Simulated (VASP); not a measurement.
CoSi2: single point with PBE+D3(BJ)

The system is CoSi2.

```
CELL_PARAMETERS angstrom
0.00000 2.66000 2.66000
2.66000 0.00000 2.66000
2.66000 2.66000 0.00000
ATOMIC_POSITIONS crystal
Co 0.00000 0.00000 0.00000
Si 0.25000 0.25000 0.25000
Si 0.75000 0.75000 0.75000
```

```json
{"Program": "VASP 6.6.1", "Task": "single point", "Functional": "PBE", "Dispersion": "D3(BJ)", "Potentials or basis": "VASP PAW PBE potentials, release 64 (Co, Si)", "Cutoff": "600 eV", "k mesh": "6 × 6 × 6", "Occupations": "gaussian, width 0.1 eV", "Spin": "no spin polarisation", "Dipole correction": "no", "Further INCAR settings": "ALGO = Normal; EDIFF = 1e-06; NBANDS = 16"}
```

- Pressure: -1.9 GPa
- Band gap on the k mesh: zero (an odd number of electrons rules out a gap without spin polarisation)
- Dispersion energy per atom: -0.451 eV

Levels at points of the mesh, in eV from the Fermi level:
```tsv
k point	band 7	band 8	band 9	band 10	band 11	band 12
(0.00, 0.00, 0.00)	0.82	3.32	3.32	3.32	3.36	3.36
(0.50, 0.00, 0.00)	-1.81	-0.62	-0.62	2.63	3.34	3.34
(0.50, 0.50, 0.00)	-2.14	-2.10	-1.51	1.53	2.80	8.44
```

It took 8 s on 1 thread of Intel(R) Xeon(R) 6975P-C (Granite Rapids), on a shared host, peak memory 0.17 GiB.

Caveat: the run has no spin polarisation. Spin polarisation is off, so any magnetic state and its effect on volume and gap are missing.
